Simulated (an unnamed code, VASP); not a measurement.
Two plane-wave programs on MgSe

Contents of POSCAR:

```
MgSe
1.0
    0.0000000000      2.7255000000      2.7255000000
    2.7255000000      0.0000000000      2.7255000000
    2.7255000000      2.7255000000      0.0000000000
Mg Se
1 1
Direct
    0.0000000000      0.0000000000      0.0000000000
    0.4656026417      0.4656026417      0.5343973583
```

The input INCAR.step1:

```
SYSTEM = MgSe
ALGO = Normal
EDIFF = 1E-5
ENCUT = 660
GGA = PE
GGA_COMPAT = .False.
ISMEAR = 0
LASPH = .True.
LCHARG = .False.
LREAL = .False.
LWAVE = .True.
NBANDS = 11
NELM = 120
PREC = Accurate
SIGMA = 0.05
```

The input INCAR.step2:

```
SYSTEM = MgSe
ALGO = Normal
EDIFF = 1E-6
ENCUT = 660
GGA_COMPAT = .False.
ISIF = 2
ISMEAR = 0
ISTART = 1
LASPH = .True.
LCHARG = .False.
LMIXTAU = .True.
LREAL = .False.
LWAVE = .False.
METAGGA = R2SCAN
NBANDS = 11
NELM = 120
PREC = Accurate
SIGMA = 0.05
```

File KPOINTS:

```
k-points
0
Gamma
  8 8 8
  0 0 0
```

Input for the unnamed code:

```yaml
crystal:
  lattice:
    - [0.0, 2.7255, 2.7255]
    - [2.7255, 0.0, 2.7255]
    - [2.7255, 2.7255, 0.0]
  atoms:
    - { symbol: Mg, position: [0.0, 0.0, 0.0] }
    - { symbol: Se, position: [0.4656026417, 0.4656026417, 0.5343973583] }
basis:
  ecutwfc: 500
kpoints:
  mp_grid: { grid: [8, 8, 8] }
hamiltonian:
  xc: r2scan
scf:
  occupations: { method: gaussian, width: 0.05 }
output:
  forces: true
  stress: true
  eigenvalues: true
```

Change from the starting cell: all Se atoms moved +0.188 Å, as atom 2 towards its neighbour atom 1 (Mg) at 2.725 Å.

Alike in both runs: task single point; functional r2SCAN; k mesh 8 × 8 × 8; occupations gaussian, width 0.05 eV; no spin polarisation.

|  | VASP | unnamed code |
| --- | --- | --- |
| version | VASP 6.6.1 | unnamed code |
| potentials or method | VASP PAW PBE potentials, release 64 (Mg, Se), cutoff 660 eV | scalar-relativistic, plane waves, PAW |
| valence electrons in the cell | 8 | 26 |

VASP gave:

```
gap on the k mesh at the Fermi level (eV)                     : 2.47
least direct gap on the mesh (eV)                             : 3.49
pressure (GPa)                                                : 1.5
traceless stress, the component that is largest in VASP (GPa) : 2.43
rms of the force components (eV/Å)                            : 0.317
```

Question: Estimate the unnamed code's values.

Answer: gap on the k mesh at the Fermi level (eV): 2.51; least direct gap on the mesh (eV): 3.52; pressure (GPa): 1.8; traceless stress, the component that is largest in VASP (GPa): 2.42; rms of the force components (eV/Å): 0.321.

VASP's potentials were made for PBE, not for r2SCAN. Atom by atom the forces differ by 0.004 eV/Å (rms over components). VASP's potentials hold 8 valence electrons a cell and the unnamed code's 26, so a difference there can come from the potentials and not from the codes.

Time and hardware:

- unnamed code: 6.7 s of wall time on 1 thread of an Arm Neoverse V2, started by `dft run input.yaml --threads 1 --pin off --max-ram 2560MiB --backend cpu --events-out ev --progress --plain --runs-dir out`.

Each time is that of a single run on a shared host, so it is rough. A time includes anything else that the run computed. The unnamed code was a development build.
